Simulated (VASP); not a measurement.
**Si4W: single point with PBE**

Si4W:

```xyz
5
Lattice="-2.4214 2.4231 3.8059 2.4214 -2.4231 3.8059 2.4214 2.4231 -3.8059" Properties=species:S:1:pos:R:3 pbc="T T T"
Si    0.0000    0.0000    3.8059
Si    0.0000    2.4231    2.4881
Si    2.4214    0.0000    1.3178
Si    0.0000    0.0000    0.0000
W     0.0000    2.4231    0.0000
```

The cell was generated, and may not be a known phase.

- Program: VASP 6.6.1
- Task: single point
- Functional: PBE
- Potentials or basis: VASP PAW PBE potentials, release 64 (Si, W_sv)
- Cutoff: 500 eV
- k mesh: 5 × 5 × 5
- Occupations: gaussian, width 0.2 eV
- Spin: no spin polarisation
- Dipole correction: no
- Further INCAR settings: ALGO = Normal; EDIFF = 1e-06; NBANDS = 23

The pressure is 0.0 GPa and the band gap on the k mesh is zero (bands 15 and 16 overlap by 1.99 eV).

Forces in eV/Å, atoms in the order of the input:
```
Si   0.000  0.000  0.000
Si   0.000  0.000  0.003
Si   0.000  0.000 -0.003
Si   0.000  0.000  0.000
W    0.000  0.000  0.000
```

Stress tensor (GPa, compression positive):
```
 0.01  0.00  0.00
 0.00 -0.12  0.00
 0.00  0.00 -0.02
```

Levels at points of the mesh, in eV from the Fermi level:
```csv
k point,band 12,band 13,band 14,band 15,band 16,band 17,band 18,band 19
"(0.00, 0.00, 0.00)",-3.07,-3.07,-1.59,-1.30,-1.00,0.39,0.40,2.33
```

It took 48 s on 1 thread of Intel(R) Xeon(R) Processor (Emerald Rapids) (shared host), peak memory 0.26 GiB.

Caveat: spin-orbit coupling is left out, which moves the levels of the heavy elements.
